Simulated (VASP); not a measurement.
# SiO2 (P1) in VASP: a series of runs

Runs on SiO2. Level: r2SCAN. Tasks: single point.

All numbers are computed with VASP 6.6.1; they aren't measurements. Logs are shortened: lines on timing, memory, paths and dates and some standing lists are left out, and cuts for length are marked.

## (1) The cell of the first run

The typed cell holds 6 atoms: a = 4.185 Å, b = 4.185 Å, c = 2.669 Å, α = 90.00°, β = 90.00°, γ = 90.00°.

## (2) Single point, r2SCAN (atom 1 (Si) moved by (-0.450, -0.225) A along x and z)

POSCAR

```
SiO2
1.0
    4.1854060762      0.0000000000      0.0000000000
    0.0000000000      4.1854060762      0.0000000000
    0.0000000000      0.0000000000      2.6687449733
Si O
2 4
Direct
    0.3924835507      0.5000000000      0.4156907077
    0.0000000000      0.0000000000      0.0000000000
    0.6938852014      0.6938852014      0.0000000000
    0.1938852014      0.8061147986      0.5000000000
    0.3061147986      0.3061147986      0.0000000000
    0.8061147986      0.1938852014      0.5000000000
```

INCAR.step1

```
SYSTEM = SiO2
PREC = Accurate
ENCUT = 660
ISMEAR = 0
SIGMA = 0.05
LREAL = .False.
LASPH = .True.
NELM = 120
NBANDS = 25
GGA = PE
ALGO = Normal
EDIFF = 1E-5
LWAVE = .True.
LCHARG = .False.
GGA_COMPAT = .False.
```

INCAR.step2

```
SYSTEM = SiO2
PREC = Accurate
ENCUT = 660
EDIFF = 1E-6
ISMEAR = 0
SIGMA = 0.05
LREAL = .False.
LASPH = .True.
NELM = 120
ALGO = Normal
ISIF = 2
LWAVE = .False.
LCHARG = .False.
METAGGA = R2SCAN
LMIXTAU = .True.
NBANDS = 25
ISTART = 1
GGA_COMPAT = .False.
```

KPOINTS

```
Automatic mesh
0
Gamma
  6 6 8
  0 0 0
```

Potentials or basis: VASP PAW PBE potentials, release 64 (Si, O).

On the command line:

```bash
$ cat potpaw_PBE.64/Si/POTCAR potpaw_PBE.64/O/POTCAR > POTCAR
$ cp INCAR.step1 INCAR
$ mpirun -np 1 vasp_std > vasp.out
$ cp INCAR.step2 INCAR
$ mpirun -np 1 vasp_std > vasp.out
```

OUTCAR:

```text
SYSTEM = SiO2
   PREC = Accurate
   ENCUT = 660
   EDIFF = 1E-6
   ISMEAR = 0
   LREAL = .False.
   LASPH = .True.
   NELM = 120
   ISIF = 2
   METAGGA = R2SCAN
   ISTART = 1

 ion  position               nearest neighbor table
   1  0.392  0.500  0.416-   5 1.42   4 1.54   5 1.79   3 1.87   3 2.16   6 2.17   2 2.88   2 2.88
                             2 3.08   2 3.08
   2  0.000  0.000  0.000-   4 1.76   6 1.76   4 1.76   6 1.76   5 1.81   3 1.81   1 2.88   1 2.88
                             1 3.08   1 3.08
   3  0.694  0.694  0.000-   2 1.81   1 1.87   1 2.16
   4  0.194  0.806  0.500-   1 1.54   2 1.76   2 1.76
   5  0.306  0.306  0.000-   1 1.42   1 1.79   2 1.81
   6  0.806  0.194  0.500-   2 1.76   2 1.76   1 2.17

  LATTYP: Found a simple tetragonal cell.
 ALAT       =     4.1854060762
 C/A-ratio  =     0.6376310744

  Lattice vectors:

 A1 = (   4.1854060762,   0.0000000000,   0.0000000000)
 A2 = (   0.0000000000,   4.1854060762,   0.0000000000)
 A3 = (   0.0000000000,   0.0000000000,   2.6687449733)

Analysis of symmetry for initial positions (statically):
=====================================================================
 Subroutine PRICEL returns:
 Original cell was already a primitive cell.

 Routine SETGRP: Setting up the symmetry group for a
 simple tetragonal supercell.

 Subroutine GETGRP returns: Found  1 space group operations
 (whereof  1 operations were pure point group operations)
 out of a pool of 16 trial point group operations.

The static configuration has the point symmetry C_1 .

Analysis of symmetry for dynamics (positions and initial velocities):
=====================================================================
 Subroutine PRICEL returns:
 Original cell was already a primitive cell.

 Routine SETGRP: Setting up the symmetry group for a
 simple tetragonal supercell.

 Subroutine GETGRP returns: Found  1 space group operations
 (whereof  1 operations were pure point group operations)
 out of a pool of 16 trial point group operations.

The dynamic configuration has the point symmetry C_1 .

 Subroutine INISYM returns: Found  1 space group operations
 (whereof  1 operations are pure point group operations),
 and found     1 'primitive' translations

----------------------------------------------------------------------------------------

                                     Primitive cell

[... 99 lines left out ...]
   LREAL  =      F    real-space projection
   EDIFFG = 0.1E-04   stopping-criterion for IOM
   NSW    =      0    number of steps for IOM
   IBRION =     -1    ionic relax: 0-MD 1-quasi-New 2-CG
   NFREE  =      0    steps in history (QN), initial steepest desc. (CG)
   ISIF   =      2    stress and relaxation
   ISYM   =      2    0-nonsym 1-usesym 2-fastsym
   POTIM  = 0.5000    time-step for ionic-motion
   TEBEG  =    0.0;   TEEND  =   0.0 temperature during run
   PSTRESS=    0.0 pullay stress
   NELECT =      32.0000    total number of electrons
   NUPDOWN=      -1.0000    fix difference up-down
   EMIN   =  10.00;   EMAX   =-10.00  energy-range for DOS
   EFERMI =   0.00;   METHOD = LEGACY
   ISMEAR =     0;   SIGMA  =   0.05  broadening in eV -4-tet -1-fermi 0-gaus
   EFERMI_NEDOS =   21; number of points for ismear=-14 and -15
   IALGO  =     38    algorithm
   IMIX   =      4    mixing-type and parameters
     AMIX     =   0.40;   BMIX     =  1.00
     AMIX_MAG =   1.60;   BMIX_MAG =  1.00
  volume/ion in A,a.u.               =       7.79        52.58
  Fermi-wavevector in a.u.,A,eV,Ry     =   1.442771  2.726442 28.321726  2.081588
  Thomas-Fermi vector in A             =   2.561254
   LORBIT       =      0    0 simple, 1 ext, 2 COOP (PROOUT), +10 PAW based schemes
   METAGGA = R2SCAN    functional components
   LHFCALC =     F    Hartree Fock is set to
   AEXX    =    0.0000 exact exchange contribution
   IVDW    =     0    specifies the selected vdW correction
   LEPSILON=     F    determine dielectric tensor
   LRPA    =     F    only Hartree local field effects (RPA)
 non-spin polarized calculation
 Gauss-broadening in eV      SIGMA  =   0.05
  energy-cutoff  :      660.00
  volume of cell :       46.75
 maximum number of plane-waves:      1835
   NGX = 17   NGY = 17   NGZ = 11

 number of electron      32.0000003 magnetization

 Free energy of the ion-electron system (eV)
  ---------------------------------------------------
  ext. energy  EPLUGINS =         0.00000000
  ---------------------------------------------------
  free energy    TOTEN  =       -54.77549380 eV

  energy without entropy =      -54.77549380  energy(sigma->0) =      -54.77549380

 E-fermi :   9.2603     XC(G=0): -12.8445

 val. band max:        9.0429786921   @ k =   0.0000   0.0000   0.0000
 cond. band min:      13.3712944787   @ k =   0.0000   0.0000   0.0000
 fundamental gap:      4.3283157865
 Fermi energy:         9.2603324356

 k-point     1 :       0.0000    0.0000    0.0000
  band No.  band energies     occupation
      1     -17.1736      2.00000
      2     -14.5360      2.00000
      3     -11.6010      2.00000
      4      -9.7887      2.00000
      5      -3.8623      2.00000
      6      -0.3508      2.00000
[... 661 lines left out ...]
     24      22.9251      0.00000
     25      23.6613      0.00000

 [... further k-points ...]

------------------------ aborting loop because EDIFF is reached ----------------------------------------

  FORCE on cell =-STRESS in cart. coord.  units (eV):
  Direction    XX          YY          ZZ          XY          YZ          ZX
  --------------------------------------------------------------------------------------
  -------------------------------------------------------------------------------------
  Total       -0.2325462     13.1626810     11.6000168     -3.5466049      8.8008800      3.9822742
  in kB       -7.9696203    451.0998295    397.5455749   -121.5461233    301.6160212    136.4770011
  external PRESSURE =     280.2252614 kB  Pullay stress =       0.0000000 kB

 VOLUME and BASIS-vectors are now :
 -----------------------------------------------------------------------------
  energy-cutoff  :      660.00
  volume of cell :       46.75
      direct lattice vectors                 reciprocal lattice vectors
     4.185406076  0.000000000  0.000000000     0.238925443  0.000000000  0.000000000
     0.000000000  4.185406076  0.000000000     0.000000000  0.238925443  0.000000000
     0.000000000  0.000000000  2.668744973     0.000000000  0.000000000  0.374707966

 POSITION                                       TOTAL-FORCE (eV/Angst)
 -----------------------------------------------------------------------------------
      1.64270      2.09270      1.10937        13.575164      5.323488      9.539744
      0.00000      0.00000      0.00000        -6.626097     -0.046497     -0.067189
      2.90419      2.90419      0.00000        -1.665132     -0.448423      0.192412
      0.81149      3.37392      1.33437        -2.100368      2.889625      0.216856
      1.28121      1.28121      0.00000        -4.800567     -7.207206     -9.776328
      3.37392      0.81149      1.33437         1.616999     -0.510986     -0.105495
 -----------------------------------------------------------------------------------
    total drift:                                0.000292      0.000283      0.000165

  FREE ENERGIE OF THE ION-ELECTRON SYSTEM (eV)
  ---------------------------------------------------
  free  energy   TOTEN  =       -54.7754938033 eV

  energy  without entropy=      -54.7754938033  energy(sigma->0) =      -54.77549380
```

Run time: 13 min. Hardware: 1 thread of Oxide Virtual Turin-like, shared host; peak memory 0.27 GiB.

What came out:

| Item | Value |
| --- | --- |
| Free energy | -54.7755 eV |
| Pressure | 28.0 GPa |
| Largest force | 17.425 eV/Å |
| Band gap on the k mesh | 4.33 eV |

Forces in eV/Å, atoms in the order of the input:
```
Si  13.575  5.323  9.540
Si  -6.626 -0.046 -0.067
O   -1.665 -0.448  0.192
O   -2.100  2.890  0.217
O   -4.801 -7.207 -9.776
O    1.617 -0.511 -0.105
```

Levels at points of the mesh, in eV from the valence-band top:
```
           k point  band 14  band 15  band 16  band 17  band 18  band 19
(0.00, 0.00, 0.00)    -2.06    -0.90     0.00     4.33     4.86     7.58
(0.50, 0.00, 0.00)    -3.76    -1.01    -0.42     5.43     6.55     8.45
(0.00, 0.50, 0.00)    -2.29    -1.45    -1.04     5.44     6.52     7.98
(0.50, 0.50, 0.00)    -2.62    -1.88    -1.30     5.54     6.44     9.27
(0.00, 0.00, 0.50)    -4.22    -2.81    -2.07     7.37     8.12     9.78
(0.50, 0.00, 0.50)    -2.77    -2.56    -1.65     6.86     7.95     9.00
(0.00, 0.50, 0.50)    -4.05    -1.55    -1.25     6.98     7.71     8.45
(0.50, 0.50, 0.50)    -3.30    -1.58    -1.01     5.89     6.21     8.62
```

Caveat: the cell differs from its parent crystal (atom 1 (Si) moved by (-0.450, -0.225) A along x and z); the stress differs along the axes, from -1 to 45 GPa; the PAW data sets were made with another functional, which shifts forces and pressure a little.

[end of part 1 of 2]
